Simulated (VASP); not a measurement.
# Li (Im-3m) in VASP: a series of runs

The runs below take Li through single point, relaxation of cell and atoms, with PBEsol.

Program: VASP 6.6.1. These are calculated values, not measurements. Logs are shortened: lines on timing, memory, paths and dates and some standing lists are left out, and cuts for length are marked.

## Step 1: The cell of the first run

It takes space group Im-3m (No. 229, cubic). Conventional cell: a = 3.435 Å, b = 3.435 Å, c = 3.435 Å, α = 90.00°, β = 90.00°, γ = 90.00°. Within 3.9 Å of Li (site symmetry m-3m) lie 14 Li at 2.97 to 3.43 Å.

## Step 2: Single point, PBEsol

Contents of INCAR:

```
PREC = Accurate
ENCUT = 750
EDIFF = 1E-6
ISMEAR = 0
SIGMA = 0.1
LREAL = False
LASPH = True
NELM = 120
ALGO = Normal
ISIF = 2
LWAVE = False
LCHARG = True
GGA = PS
LELF = True
LVHAR = True
NBANDS = 8
GGA_COMPAT = False
```

Contents of KPOINTS:

```
Automatic mesh
0
Gamma
  7 7 7
```

Contents of POSCAR:

```
Li
1.0
   -1.7174578241      1.7174578241      1.7174578241
    1.7174578241     -1.7174578241      1.7174578241
    1.7174578241      1.7174578241     -1.7174578241
Li
1
Direct
    0.0000000000      0.0000000000      0.0000000000
```

Potentials or basis: VASP PAW PBE potentials, release 64 (Li_sv).

Launch:

```
> cat potpaw_PBE.64/Li_sv/POTCAR > POTCAR
> mpirun -np 1 vasp_std > vasp.out
```

OUTCAR:

```text
PREC = Accurate
   ENCUT = 750
   EDIFF = 1E-6
   ISMEAR = 0
   LREAL = False
   LASPH = True
   NELM = 120
   ISIF = 2
   GGA = PS

 ion  position               nearest neighbor table
   1  0.000  0.000  0.000-

  LATTYP: Found a body centered cubic cell.
 ALAT       =     3.4349156482

  Lattice vectors:

 A1 = (  -1.7174578241,   1.7174578241,   1.7174578241)
 A2 = (   1.7174578241,  -1.7174578241,   1.7174578241)
 A3 = (   1.7174578241,   1.7174578241,  -1.7174578241)

Analysis of symmetry for initial positions (statically):
=====================================================================
 Subroutine PRICEL returns:
 Original cell was already a primitive cell.

 Routine SETGRP: Setting up the symmetry group for a
 body centered cubic supercell.

 Subroutine GETGRP returns: Found 48 space group operations
 (whereof 48 operations were pure point group operations)
 out of a pool of 48 trial point group operations.

The static configuration has the point symmetry O_h .

Analysis of symmetry for dynamics (positions and initial velocities):
=====================================================================
 Subroutine PRICEL returns:
 Original cell was already a primitive cell.

 Routine SETGRP: Setting up the symmetry group for a
 body centered cubic supercell.

 Subroutine GETGRP returns: Found 48 space group operations
 (whereof 48 operations were pure point group operations)
 out of a pool of 48 trial point group operations.

The dynamic configuration has the point symmetry O_h .

 Subroutine INISYM returns: Found 48 space group operations
 (whereof 48 operations are pure point group operations),
 and found     1 'primitive' translations

----------------------------------------------------------------------------------------

                                     Primitive cell

  volume of cell :      20.2637

  direct lattice vectors                    reciprocal lattice vectors
    -1.717457824  1.717457824  1.717457824     0.000000000  0.291127964  0.291127964
     1.717457824 -1.717457824  1.717457824     0.291127964  0.000000000  0.291127964
     1.717457824  1.717457824 -1.717457824     0.291127964  0.291127964  0.000000000

  length of vectors
     2.974724211  2.974724211  2.974724211     0.411717115  0.411717115  0.411717115

  position of ions in fractional coordinates (direct lattice)
     0.000000000  0.000000000  0.000000000

  ion indices of the primitive-cell ions
[... 69 lines left out ...]
   EDIFF  = 0.1E-05   stopping-criterion for ELM
   LREAL  =      F    real-space projection
   EDIFFG = 0.1E-04   stopping-criterion for IOM
   NSW    =      0    number of steps for IOM
   IBRION =     -1    ionic relax: 0-MD 1-quasi-New 2-CG
   NFREE  =      0    steps in history (QN), initial steepest desc. (CG)
   ISIF   =      2    stress and relaxation
   ISYM   =      2    0-nonsym 1-usesym 2-fastsym
   POTIM  = 0.5000    time-step for ionic-motion
   TEBEG  =    0.0;   TEEND  =   0.0 temperature during run
   PSTRESS=    0.0 pullay stress
   NELECT =       3.0000    total number of electrons
   NUPDOWN=      -1.0000    fix difference up-down
   EMIN   =  10.00;   EMAX   =-10.00  energy-range for DOS
   EFERMI =   0.00;   METHOD = LEGACY
   ISMEAR =     0;   SIGMA  =   0.10  broadening in eV -4-tet -1-fermi 0-gaus
   EFERMI_NEDOS =   21; number of points for ismear=-14 and -15
   IALGO  =     38    algorithm
   IMIX   =      4    mixing-type and parameters
     AMIX     =   0.40;   BMIX     =  1.00
     AMIX_MAG =   1.60;   BMIX_MAG =  1.00
  volume/ion in A,a.u.               =      20.26       136.75
  Fermi-wavevector in a.u.,A,eV,Ry     =   0.866049  1.636595 10.204927  0.750041
  Thomas-Fermi vector in A             =   1.984381
   LORBIT       =      0    0 simple, 1 ext, 2 COOP (PROOUT), +10 PAW based schemes
   GGA     = PS    functional components
   LHFCALC =     F    Hartree Fock is set to
   AEXX    =    0.0000 exact exchange contribution
   IVDW    =     0    specifies the selected vdW correction
   LEPSILON=     F    determine dielectric tensor
   LRPA    =     F    only Hartree local field effects (RPA)
 non-spin polarized calculation
 Gauss-broadening in eV      SIGMA  =   0.10
  energy-cutoff  :      750.00
  volume of cell :       20.26
 maximum number of plane-waves:       959
   NGX = 13   NGY = 13   NGZ = 13

 number of electron       3.0000004 magnetization

 Free energy of the ion-electron system (eV)
  ---------------------------------------------------
  ext. energy  EPLUGINS =         0.00000000
  ---------------------------------------------------
  free energy    TOTEN  =        -1.96957288 eV

  energy without entropy =       -1.96642334  energy(sigma->0) =       -1.96799811

 E-fermi :   0.6270     XC(G=0):  -7.0186

 val. band max:        0.5755410043   @ k =  -0.2857   0.4286   0.1429
 cond. band min:       0.8138909396   @ k =  -0.4286   0.4286   0.1429
 fundamental gap:      0.2383499352
 Fermi energy:         0.6270301156

 k-point     1 :       0.0000    0.0000    0.0000
  band No.  band energies     occupation
      1     -45.2744      2.00000
      2      -2.9405      2.00000
      3      15.2617      0.00000
      4      15.2617      0.00000
      5      15.2617      0.00000
      6      19.9868      0.00000
      7      19.9868      0.00000
      8      19.9868      0.00000
[... 199 lines left out ...]
 k-point    20 :      -0.4286    0.4286    0.4286
  band No.  band energies     occupation
      1     -45.2413      2.00000
      2       4.2943      0.00000
      3       6.4031      0.00000
      4       6.4031      0.00000
      5       8.6538      0.00000
      6      10.5738      0.00000
      7      14.3606      0.00000
      8      27.2495      0.00000

------------------------ aborting loop because EDIFF is reached ----------------------------------------

  FORCE on cell =-STRESS in cart. coord.  units (eV):
  Direction    XX          YY          ZZ          XY          YZ          ZX
  --------------------------------------------------------------------------------------
  -------------------------------------------------------------------------------------
  Total       -0.0134571     -0.0134571     -0.0134571     -0.0000000      0.0000000     -0.0000000
  in kB       -1.0640017     -1.0640017     -1.0640017     -0.0000000      0.0000000     -0.0000000
  external PRESSURE =      -1.0640017 kB  Pullay stress =       0.0000000 kB

 VOLUME and BASIS-vectors are now :
 -----------------------------------------------------------------------------
  energy-cutoff  :      750.00
  volume of cell :       20.26
      direct lattice vectors                 reciprocal lattice vectors
    -1.717457824  1.717457824  1.717457824     0.000000000  0.291127964  0.291127964
     1.717457824 -1.717457824  1.717457824     0.291127964  0.000000000  0.291127964
     1.717457824  1.717457824 -1.717457824     0.291127964  0.291127964  0.000000000

 POSITION                                       TOTAL-FORCE (eV/Angst)
 -----------------------------------------------------------------------------------
      0.00000      0.00000      0.00000        -0.000000     -0.000000     -0.000000
 -----------------------------------------------------------------------------------
    total drift:                                0.000000     -0.000000      0.000000

  FREE ENERGIE OF THE ION-ELECTRON SYSTEM (eV)
  ---------------------------------------------------
  free  energy   TOTEN  =        -1.9695728775 eV

  energy  without entropy=       -1.9664233435  energy(sigma->0) =       -1.96799811
```

OSZICAR:

```text
N       E                     dE             d eps       ncg     rms          rms(c)
DAV:   1     0.415544406168E+00    0.41554E+00   -0.82140E+02   320   0.298E+02
DAV:   2    -0.194043236957E+01   -0.23560E+01   -0.22659E+01   448   0.410E+01
DAV:   3    -0.197163098923E+01   -0.31199E-01   -0.31199E-01   424   0.403E+00
DAV:   4    -0.197183873144E+01   -0.20774E-03   -0.20774E-03   424   0.343E-01
DAV:   5    -0.197183955174E+01   -0.82030E-06   -0.82034E-06   432   0.206E-02    0.358E-01
DAV:   6    -0.197036247680E+01    0.14771E-02   -0.64252E-04   448   0.117E-01    0.198E-01
DAV:   7    -0.196955803405E+01    0.80444E-03   -0.13705E-03   432   0.171E-01    0.277E-02
DAV:   8    -0.196957360121E+01   -0.15567E-04   -0.13148E-04   336   0.559E-02    0.344E-03
DAV:   9    -0.196957287750E+01    0.72371E-06   -0.39608E-06   432   0.122E-02
   1 F= -.19695729E+01 E0= -.19679981E+01  d E =-.314953E-02
```

stdout:

```text
POSCAR found type information on POSCAR Li
 POSCAR found :  1 types and       1 ions
 scaLAPACK will be used
 -----------------------------------------------------------------------------
|                                                                             |
|                                                                             |
|     You enforced a specific xc type in the INCAR file but a different       |
|     I HOPE YOU KNOW WHAT YOU ARE DOING!                                     |
|                                                                             |
 -----------------------------------------------------------------------------

 LDA part: xc-table for (Slater+PW92), standard interpolation
 POSCAR, INCAR and KPOINTS ok, starting setup
 FFT: planning ... GRIDC
 FFT: planning ... GRID_SOFT
 FFT: planning ... GRID
 WAVECAR not read
 entering main loop
```

Wall time 5.7 s (1 thread of AMD EPYC 7R13 (Zen 3), shared host); peak memory 0.11 GiB.

Results:

```
Free energy            : -1.9696 eV
Pressure               : -0.1 GPa
Band gap on the k mesh : zero (an odd number of electrons rules out a gap without spin polarisation)
```

Levels at points of the mesh, in eV from the Fermi level:
```csv
k point,band 1,band 2,band 3,band 4,band 5,band 6
"(0.00, 0.00, 0.00)",-45.90,-3.57,14.63,14.63,14.63,19.36
```

Caveat: the k points lie up to 0.37 Å⁻¹ apart, too coarse for converged energies and pressures of a metal; the PAW data sets were made with another functional, which shifts forces and pressure a little.

## Step 3: Relaxation of cell and atoms, PBEsol

This run uses another cell than the first one, of 21.61 Å³/atom.

Contents of INCAR:

```
SYSTEM = Li
  PREC = Accurate
  ENCUT = 750
  EDIFF = 1E-7
  ISMEAR = 0
  SIGMA = 0.1
  LREAL = .False.
  LASPH = .True.
  NELM = 120
  ALGO = Normal
  ISIF = 3
  LWAVE = .False.
  LCHARG = .False.
  GGA = PS
  IBRION = 2
  NSW = 80
  EDIFFG = -0.01
  GGA_COMPAT = .False.
  NELMIN = 4
```

Contents of KPOINTS:

```
Automatic mesh
0
Gamma
  7 7 7
  0 0 0
```

Contents of POSCAR:

```
Li
1.0
   -1.7546500000      1.7546500000      1.7546500000
    1.7546500000     -1.7546500000      1.7546500000
    1.7546500000      1.7546500000     -1.7546500000
Li
1
Direct
    0.0000000000      0.0000000000      0.0000000000
```

Potentials or basis: VASP PAW PBE potentials, release 64 (Li_sv).

Launch:

```
> cat potpaw_PBE.64/Li_sv/POTCAR > POTCAR
> mpirun -np 1 vasp_std > vasp.out
```

Run time: 11 s. Hardware: 1 thread of AMD EPYC 7R13 (Zen 3), shared host; peak memory 0.11 GiB.

Results (log left out):

```yaml
Free_energy: -1.9704 eV
Relaxed_volume: 20.15 Å³/atom
Relaxed_cell: a = 2.969 Å, b = 2.969 Å, c = 2.969 Å, α = 109.47°, β = 109.47°, γ = 109.47°
Space_group_after_relaxing_to_0.1_Å: Im-3m (No. 229)
Energy_gained_by_relaxing: 4.3 meV/atom
Ionic_steps: 4
Pressure_after_relaxing: 0.0 GPa
Band_gap_on_the_k_mesh: zero (an odd number of electrons rules out a gap without spin polarisation)
```

The path:
| step | energy change (eV) | largest force (eV/Å) | pressure (GPa) | volume (Å³) |
| --- | --- | --- | --- | --- |
| 1 | 0.0000 | 0.0000 | -0.90 | 21.61 |
| 2 | -0.0019 | 0.0000 | -0.69 | 21.23 |
| 3 | -0.0043 | 0.0000 | -0.10 | 20.29 |
| 4 | -0.0043 | 0.0000 | 0.00 | 20.15 |

Final structure:
```cif
data_structure
_symmetry_space_group_name_H-M 'P 1'
_symmetry_Int_Tables_number 1
_cell_length_a 2.9690
_cell_length_b 2.9690
_cell_length_c 2.9690
_cell_angle_alpha 109.471
_cell_angle_beta 109.471
_cell_angle_gamma 109.471
_cell_volume 20.15
loop_
_atom_site_label
_atom_site_type_symbol
_atom_site_fract_x
_atom_site_fract_y
_atom_site_fract_z
_atom_site_occupancy
Li1 Li 0.00000 0.00000 0.00000 1
```

Levels at points of the mesh, in eV from the Fermi level:
```tsv
k point	band 1	band 2	band 3	band 4	band 5
(0.00, 0.00, 0.00)	-45.89	-3.58	14.69	14.69	14.69
```

Caveat: the k points lie up to 0.37 Å⁻¹ apart in the final cell, too coarse for converged energies and pressures of a metal; the PAW data sets were made with another functional, which shifts forces and pressure a little.

The gap in the log of VASP goes by the Fermi energy; the results here count the filled bands.